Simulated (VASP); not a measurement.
Here is a VASP 6.6.1 calculation.

The input INCAR:

```
ALGO = Normal
EDIFF = 1E-7
EDIFFG = -0.002
ENCUT = 600
GGA = PE
GGA_COMPAT = F
IBRION = 2
ISIF = 3
ISMEAR = 0
LASPH = T
LCHARG = F
LREAL = F
LWAVE = F
NELM = 120
NELMIN = 4
NSW = 100
PREC = Accurate
SIGMA = 0.02
```

The input KPOINTS:

```
k-points
0
Gamma
  8 8 8
```

POSCAR

```
HfO2
1.0
    0.0000000000      2.5476040193      2.5476040193
    2.5476040193      0.0000000000      2.5476040193
    2.5476040193      2.5476040193      0.0000000000
Hf O
1 2
Direct
    0.0000000000      0.0000000000      0.0000000000
    0.2500000000      0.2500000000      0.2500000000
    0.7500000000      0.7500000000      0.7500000000
```

Potentials or basis: VASP PAW PBE potentials, release 64 (Hf_pv, O).

Command:

```sh
$ cat potpaw_PBE.64/Hf_pv/POTCAR potpaw_PBE.64/O/POTCAR > POTCAR
$ mpirun -np 1 vasp_std > vasp.out
```

Task: Estimate the relaxed cell.

Result: a = 3.586 Å, b = 3.586 Å, c = 3.586 Å, α = 60.00°, β = 60.00°, γ = 60.00°.

Task: What does it give for the space group after relaxing (to 0.1 Å)?

Result: Fm-3m (No. 225).

Task: Predict the band gap on the k mesh.

Result: 3.80 eV.

Task: Predict the relaxed volume.

Result: 10.86 Å³/atom.

Step by step:
| step | energy change (eV) | largest force (eV/Å) | pressure (GPa) | volume (Å³) |
| --- | --- | --- | --- | --- |
| 1 | 0.0000 | 0.0000 | -3.54 | 33.07 |
| 2 | 0.0061 | 0.0000 | 5.52 | 31.92 |
| 3 | -0.0053 | 0.0000 | -0.01 | 32.59 |

Caveat: spin-orbit coupling is left out, which moves the levels of the heavy elements. A k mesh can miss the band edges.

Timing: the PBE cell relaxation behind this (3 atoms in its input) needed 81 s of wall time on one MPI rank of Intel Xeon 8259CL. The host was shared with other jobs, which can slow a run.
